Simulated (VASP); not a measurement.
Here is a VASP 6.6.1 calculation.

File INCAR:

```
PREC     = Accurate       # precision mode
ENCUT    = 400            # plane-wave cutoff, eV
EDIFF    = 1E-6           # SCF threshold, eV
ISMEAR   = 0              # smearing method
SIGMA    = 0.02           # smearing width, eV
LREAL    = F              # projectors in reciprocal space
LASPH    = T              # aspherical terms in the spheres
NELM     = 120            # most SCF steps
ALGO     = Normal         # electronic algorithm
ISIF     = 2              # what is computed and relaxed
LWAVE    = F              # write WAVECAR
LCHARG   = F              # write CHGCAR
LDIPOL   = T            
IDIPOL   = 3            
DIPOL    = 0.5 0.5 0.500
GGA      = PE             # functional
IVDW     = 12             # dispersion correction
NBANDS   = 16             # bands
GGA_COMPAT= F            
NELMDL   = -8
```

The input KPOINTS:

```
Automatic mesh
0
Gamma
  9 9 1
```

The input POSCAR:

```
GaP
1.0
    3.7870000000      0.0000000000      0.0000000000
   -1.8935000000      3.2796382041      0.0000000000
    0.0000000000      0.0000000000     28.0000000000
Ga P
1 1
Direct
    0.3333333333      0.6666666667      0.5051071429
    0.6666666667      0.3333333333      0.4948928571
```

Potentials or basis: VASP PAW PBE potentials, release 64 (Ga_d, P).

Launch:

```console
$ cat potpaw_PBE.64/Ga_d/POTCAR potpaw_PBE.64/P/POTCAR > POTCAR
$ mpirun -np 1 vasp_std > vasp.out
```

Predict the dispersion energy per atom.

-0.137 eV.

Estimate the band gap on the k mesh.

2.27 eV (least direct gap 2.31 eV).

Predict the largest force.

0.229 eV/Å.

Forces in eV/Å, atoms in the order of the input:
```
Ga   0.000  0.000  0.229
P    0.000  0.000 -0.229
```

Cost: the PBE+D3(BJ) single point behind this (2 atoms in its input) took 2.3 min (wall time) on one MPI rank of Intel Xeon (Emerald Rapids). The host was shared with other jobs, which can slow a run.
